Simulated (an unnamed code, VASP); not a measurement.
NaLi5 in VASP and in the unnamed code

```
CELL_PARAMETERS angstrom
5.03259 0.00000 0.00000
0.00000 5.42324 2.52316
0.00000 -5.42324 2.52316
ATOMIC_POSITIONS crystal
Na 0.00000 0.07995 0.07995
Li 0.00000 0.40678 0.75216
Li 0.00000 0.75216 0.40678
Li 0.50000 0.58583 0.58583
Li 0.50000 0.26665 0.90848
Li 0.50000 0.90848 0.26665
```

Change from the starting cell: the structure that the rattled cell fell into.

Alike in both runs: task single point; functional PBE; k mesh 4 × 4 × 4; occupations gaussian, width 0.1 eV; no spin polarisation.

|  | VASP | unnamed code |
| --- | --- | --- |
| version | VASP 6.6.1 | unnamed code |
| potentials or method | VASP PAW PBE potentials, release 64 (Na_pv, Li_sv) | scalar-relativistic, plane waves, PAW |
| plane-wave cutoff (eV) | 520 | 420 |
| valence electrons in the cell | 22 | 24 |

```csv
,VASP,unnamed code,unnamed code less VASP
gap on the k mesh at the Fermi level (eV),none,none,-
rms of the force components (eV/Å),0.003,0.004,+0.0004
```

Atom by atom the forces differ by 0.001 eV/Å (rms over components). A gap of «none» marks a metal or a gap that the smearing closes. VASP's potentials hold 22 valence electrons a cell and the unnamed code's 24, so a difference there can come from the potentials and not from the codes.

Noted on VASP's run: the cutoff is under 1.25 times that of the potentials, so the pressure is a little rough.

Cost of the runs:

|  | VASP | unnamed code |
| --- | --- | --- |
| wall time | not given | 1.1 s |
| run on | 1 core | 4 threads |
| processor | virtual AMD Turin | Arm Neoverse V1 |
| launch command | `mpirun -np 1 vasp_std > vasp.out` | `dft run input.yaml --threads 4 --pin off --max-ram 8192MiB --backend cpu --events-out ev --progress --plain --runs-dir out` |

Each run was timed once on a host shared with other jobs, which can slow it. A time includes anything else that the run computed. The unnamed code was a development build. These times show the scale of the cost.
